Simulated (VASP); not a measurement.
Write the native input for VASP 6.6.1 that does the following.

```yaml
Task: electric field gradients
Functional: PBEsol
Potentials_or_basis: VASP PAW PBE potentials, release 64 (Rh_pv)
Cutoff: 520 eV
k_mesh: 16 × 16 × 16
Occupations: fermi-dirac, width 0.05 eV
Spin: no spin polarisation
Dipole_correction: no
Further_INCAR_settings: ALGO = Normal; EDIFF = 1e-08; NBANDS = 14
```

The structure of Rh lies in POSCAR:

```
Rh
1.0
   -1.5352276116      1.5352276116      1.5352276116
    1.5352276116     -1.5352276116      1.5352276116
    1.5352276116      1.5352276116     -1.5352276116
Rh
1
Direct
    0.0000000000      0.0000000000      0.0000000000
```

The input as run:

INCAR

```
ALGO = Normal
EDIFF = 1E-8
ENCUT = 520
GGA = PS
ISIF = 2
ISMEAR = -1
LASPH = True
LCHARG = False
LEFG = True
LREAL = False
LWAVE = False
NBANDS = 14
NELM = 60
PREC = Accurate
SIGMA = 0.05
```

KPOINTS

```
k-points
0
Gamma
  16 16 16
```

Potentials or basis: VASP PAW PBE potentials, release 64 (Rh_pv).

Run with:

```sh
$ cat potpaw_PBE.64/Rh_pv/POTCAR > POTCAR
$ mpirun -np 1 vasp_std > vasp.out
```

It gave:

| Quantity | Value |
| --- | --- |
| Pressure | -9.9 GPa |

Caveat: without QUAD_EFG the Cq values of the log hold for a quadrupole moment of 1 mb, not for the nuclei; the PAW data sets were made with another functional, which shifts forces and pressure a little.

It took 9.9 s on 1 thread of Intel(R) Xeon(R) 6975P-C (Granite Rapids), on a shared host, peak memory 0.14 GiB.
